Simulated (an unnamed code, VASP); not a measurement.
## One calculation of BAs, two programs

File POSCAR:

```
BAs
1.0
    0.0000000000      2.4046708983      2.4046708983
    2.4046708983      0.0000000000      2.4046708983
    2.4046708983      2.4046708983      0.0000000000
B As
1 1
Direct
    0.7500000005      0.7500000005      0.7500000005
    0.0000000000      0.0000000000      0.0000000000
```

The input INCAR.step1:

```
PREC = Accurate
ENCUT = 550
ISMEAR = -1
SIGMA = 0.01
LREAL = F
LASPH = T
NELM = 120
NBANDS = 11
GGA = PE
ALGO = Normal
EDIFF = 1E-5
LWAVE = T
LCHARG = F
GGA_COMPAT = F
```

File INCAR.step2:

```
PREC = Accurate
ENCUT = 550
EDIFF = 1E-6
ISMEAR = -1
SIGMA = 0.01
LREAL = F
LASPH = T
NELM = 120
ALGO = Normal
ISIF = 2
LWAVE = F
LCHARG = T
METAGGA = R2SCAN
LMIXTAU = T
LELF = T
LVHAR = T
NBANDS = 11
ISTART = 1
GGA_COMPAT = F
```

KPOINTS

```
regular mesh
0
Gamma
  10 10 10
```

Input for the unnamed code:

```yaml
crystal:
  lattice:
    - [0.0, 2.4046708983, 2.4046708983]
    - [2.4046708983, 0.0, 2.4046708983]
    - [2.4046708983, 2.4046708983, 0.0]
  atoms:
    - { symbol: B, position: [0.7500000005, 0.7500000005, 0.7500000005] }
    - { symbol: As, position: [0.0, 0.0, 0.0] }
basis:
  ecutwfc: 500.0
  ecutrho_ratio: 4
  xc_grid: 2
  precision: f64
hamiltonian:
  xc: r2scan
  pseudopotentials: { kind: paw, paw: { folder: soft_1 } }
scf:
  max_iter: 60
  self_checks: high
  occupations: { method: fermi_dirac, width: 0.01 }
kpoints:
  mp_grid: { grid: [10, 10, 10] }
  band_path: { path: [VBM, CBM], npoints: 1 }
checkpoint:
  write: "../edges.r2scan.run"
  compress: false
  write_wavefunctions: true
  write_every: 100000
```

Alike in both runs: task single point; functional r2SCAN; k mesh 10 × 10 × 10; occupations fermi-dirac, width 0.01 eV; no spin polarisation.

|  | VASP | unnamed code |
| --- | --- | --- |
| version | VASP 6.6.1 | unnamed code |
| potentials or method | VASP PAW PBE potentials, release 64 (B, As) | plane-wave PAW DFT |
| plane-wave cutoff (eV) | 550 | 500 |
| valence electrons in the cell | 8 | 18 |

```tsv
	VASP	unnamed code	unnamed code less VASP
gap on the k mesh at the Fermi level (eV)	1.39	1.39	-0.001
```

VASP's potentials were made for PBE, not for r2SCAN. With one functional, cell and mesh, what is left measures potentials, basis and numerics. VASP's potentials hold 8 valence electrons a cell and the unnamed code's 18, so a difference there can come from the potentials and not from the codes.

Run times:

|  | unnamed code | VASP |
| --- | --- | --- |
| wall time | 3.3 s | not given |
| run on | 2 threads | 1 core |
| processor | AMD EPYC 7R13 (Zen 3) | Intel Xeon 8259CL |
| launch command | `dft run input.yaml --threads 2 --pin off --max-ram 20725MiB --backend cpu --events-out ev --progress --plain --runs-dir out` | `mpirun -np 1 vasp_std > vasp.out` |

Each time is that of a single run on a shared host, so it is rough. A time includes anything else that the run computed. The unnamed code was a development build.
